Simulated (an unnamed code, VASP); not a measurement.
**Be3CdS2: VASP beside the unnamed code**

INCAR

```
  PREC = Accurate
  ENCUT = 600
  EDIFF = 1E-7
  ISMEAR = 0
  SIGMA = 0.1
  LREAL = False
  LASPH = True
  NELM = 120
  ALGO = Normal
  ISIF = 3
  LWAVE = False
  LCHARG = False
  GGA = PE
  IBRION = 2
  NSW = 100
  EDIFFG = -0.01
  GGA_COMPAT = False
  NELMIN = 4
```

Contents of KPOINTS:

```
regular mesh
0
Gamma
  8 8 12
```

POSCAR

```
Be3CdS2
1.0
    2.8337567600     -4.9027328000      0.0000000000
    2.8337567600      4.9027328000      0.0000000000
   -0.0214443100      0.0000000000      3.2332911100
Be Cd S
3 1 2
Direct
    0.0000000000      0.5000000000      0.5000000000
    0.5000000000      0.0000000000      0.5000000000
    0.5000000000      0.5000000000      0.5000000000
    0.0000000000      0.0000000000      0.0000000000
    0.6680000000      0.3320000000      0.0000000000
    0.3320000000      0.6680000000      0.0000000000
```

Input for the unnamed code:

```yaml
crystal:
  lattice:
    - [2.83375676, -4.9027328, 0.0]
    - [2.83375676, 4.9027328, 0.0]
    - [-0.02144431, 0.0, 3.23329111]
  atoms:
    - { symbol: Be, position: [0.0, 0.5, 0.5] }
    - { symbol: Be, position: [0.5, 0.0, 0.5] }
    - { symbol: Be, position: [0.5, 0.5, 0.5] }
    - { symbol: Cd, position: [0.0, 0.0, 0.0] }
    - { symbol: S, position: [0.668, 0.332, 0.0] }
    - { symbol: S, position: [0.332, 0.668, 0.0] }
basis:
  ecutwfc: 420
kpoints:
  mp_grid: { grid: [8, 8, 12] }
hamiltonian:
  xc: pbe
scf:
  occupations: { method: gaussian, width: 0.1 }
output:
  forces: true
  stress: true
  eigenvalues: true
relax:
  adjacent_minimum: "off"
  f_tol: 0.01
  max_steps: 80
  cell: { stress_tol: 0.05 }
```

Change from the starting cell: species swapped into the YB2Ir3 type (C2/m, No. 12).

Alike in both runs: task relaxation of cell and atoms; functional PBE; k mesh 8 × 8 × 12; occupations gaussian, width 0.1 eV; no spin polarisation.

|  | VASP | unnamed code |
| --- | --- | --- |
| version | VASP 6.6.1 | unnamed code |
| potentials or method | VASP PAW PBE potentials, release 64 (Be, Cd, S) | scalar-relativistic, plane waves, PAW |
| plane-wave cutoff (eV) | 600 | 420 |
| valence electrons in the cell | 30 | 38 |

VASP gave:

* gap on the k mesh at the Fermi level, each at its own relaxed structure (eV): none
* relaxed volume (Å³/atom): 15.87
* relaxed length of the cell vector where the two differ most in proportion (Å): 3.279

Problem. Which values does the unnamed code return?

Solution. gap on the k mesh at the Fermi level, each at its own relaxed structure (eV): none; relaxed volume (Å³/atom): 15.88; relaxed length of the cell vector where the two differ most in proportion (Å): 3.281.

A gap of «none» marks a metal or a gap that the smearing closes. VASP's potentials hold 30 valence electrons a cell and the unnamed code's 38, so a difference there can come from the potentials and not from the codes.

Run times:

|  | VASP | unnamed code |
| --- | --- | --- |
| wall time | not given | 9.4 min |
| run on | 1 core | 1 thread |
| processor | Intel Xeon 6975P-C (Granite Rapids) | Intel Xeon at 2.7 GHz |
| launch command | `mpirun -np 1 vasp_std > vasp.out` | `dft run input.yaml --threads 1 --pin off --max-ram 2560MiB --backend cpu --events-out ev --progress --plain --runs-dir out` |

Each time is that of a single run on a host shared with other jobs, which can slow it. The unnamed code's time covers its whole relaxation, of 26 steps. The unnamed code was a development build. These times show the scale of the cost.
